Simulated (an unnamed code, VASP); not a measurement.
# Te2Mo: VASP beside the unnamed code

```
Mo Te
1.0
     3.56136    0.00000    0.00000
    -1.78068    3.08423    0.00000
     0.00000    0.00000   31.53418
Mo Te
1 2
Direct
  0.33333 0.66667 0.28540
  0.66667 0.33333 0.34214
  0.66667 0.33333 0.22867
```

Alike in both runs: task single point; functional r2SCAN; k mesh 12 × 12 × 1; no spin polarisation.

|  | VASP | unnamed code |
| --- | --- | --- |
| version | VASP 6.6.1 | unnamed code |
| potentials or method | VASP PAW PBE potentials, release 64 (Mo_sv, Te) | plane waves, PAW |
| plane-wave cutoff (eV) | 520 | 500 |
| occupations | gaussian, width 0.01 eV | fixed |
| valence electrons in the cell | 26 | 46 |

VASP gave:

* gap on the k mesh at the Fermi level (eV): 1.12
* rms of the force components (eV/Å): 0.012

Q: Estimate the unnamed code's values.

A: gap on the k mesh at the Fermi level (eV): 1.12; rms of the force components (eV/Å): 0.000.

VASP's potentials were made for PBE, not for r2SCAN. Atom by atom the forces differ by 0.012 eV/Å (rms over components). VASP's potentials hold 26 valence electrons a cell and the unnamed code's 46, so a difference there can come from the potentials and not from the codes. The unnamed code's warnings: xc potential rough in thin density.

Neither program's run includes spin-orbit coupling.

Run times:

- unnamed code: 19 s of wall time on 2 threads of an AMD EPYC 7R13 (Zen 3), started by `dft run input.yaml --threads 2 --pin off --max-ram 18432MiB --backend cpu --events-out ev --progress --plain --runs-dir out`.

Each run was timed once on a host shared with other jobs, which can slow it. A run may also have computed things that aren't shown. The unnamed code was a development build. These times show the scale of the cost.
